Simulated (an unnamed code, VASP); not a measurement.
# Ge in VASP and in the unnamed code

INCAR

```
SYSTEM = Ge
PREC = Accurate
ENCUT = 600
EDIFF = 1E-7
ISMEAR = 0
SIGMA = 0.1
LREAL = .False.
LASPH = .True.
NELM = 100
ALGO = Normal
ISIF = 3
LWAVE = .False.
LCHARG = .False.
GGA = PE
IBRION = 2
NSW = 90
EDIFFG = -0.04
```

Contents of KPOINTS:

```
regular mesh
0
Gamma
  6 6 6
  0 0 0
```

POSCAR

```
Ge
1.0
   -1.8452277143      1.8452277143      1.8452277143
    1.8452277143     -1.8452277143      1.8452277143
    1.8452277143      1.8452277143     -1.8452277143
Ge
1
Direct
    0.0000000000      0.0000000000      0.0000000000
```

Input for the unnamed code:

```yaml
crystal:
  lattice:
    - [-1.8452277143, 1.8452277143, 1.8452277143]
    - [1.8452277143, -1.8452277143, 1.8452277143]
    - [1.8452277143, 1.8452277143, -1.8452277143]
  atoms:
    - { symbol: Ge, position: [0.0, 0.0, 0.0] }
basis:
  ecutwfc: 420
kpoints:
  mp_grid: { grid: [6, 6, 6] }
hamiltonian:
  xc: pbe
scf:
  occupations: { method: gaussian, width: 0.1 }
  lower_state_search: "off"
output:
  forces: true
  stress: true
  eigenvalues: true
relax:
  adjacent_minimum: "off"
  f_tol: 0.04
  max_steps: 70
  cell: { stress_tol: 0.4 }
```

Alike in both runs: task relaxation of cell and atoms; functional PBE; k mesh 6 × 6 × 6; occupations gaussian, width 0.1 eV; no spin polarisation.

|  | VASP | unnamed code |
| --- | --- | --- |
| version | VASP 6.6.1 | unnamed code |
| potentials or method | VASP PAW PBE potentials, release 64 (Ge_d), cutoff 600 eV | scalar-relativistic, plane waves, PAW |
| valence electrons in the cell | 14 | 14 |

VASP gave:

| Property | Result |
| --- | --- |
| gap on the k mesh at the Fermi level, each at its own relaxed structure (eV) | none |
| relaxed volume (Å³/atom) | 19.29 |
| relaxed cell length with the largest relative difference (Å) | 2.926 |

Q: Which values does the unnamed code return?

A: gap on the k mesh at the Fermi level, each at its own relaxed structure (eV): none; relaxed volume (Å³/atom): 19.26; relaxed cell length with the largest relative difference (Å): 2.925.

A gap of «none» marks a metal or a gap that the smearing closes.

The k mesh is coarse, so the values compare programs but aren't converged. Noted on VASP's run: the volume moved by over 15 %.
